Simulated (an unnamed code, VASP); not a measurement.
**One calculation of BaO, two programs**

```
CELL_PARAMETERS angstrom
0.00000 2.71283 2.71283
2.71283 0.00000 2.71283
2.71283 2.71283 0.00000
ATOMIC_POSITIONS crystal
Ba 0.00000 0.00000 0.00000
O 0.50000 0.50000 0.50000
```

Alike in both runs: task single point; functional PBE; k mesh 6 × 6 × 6; no spin polarisation.

```csv
,VASP,unnamed code
version,VASP 6.6.1,unnamed code
potentials or method,"VASP PAW PBE potentials, release 64 (Ba_sv, O_h), cutoff 1340 eV","plane waves, PAW"
occupations,"gaussian, width 0.01 eV",fixed
valence electrons in the cell,16,16
```

The unnamed code gave:

| Quantity | Value |
| --- | --- |
| pressure (GPa) | 6.7 |

**Question.** What did VASP give for the same quantities?

**Answer.** Pressure (GPa): 8.8.

Neither program's run includes spin-orbit coupling.
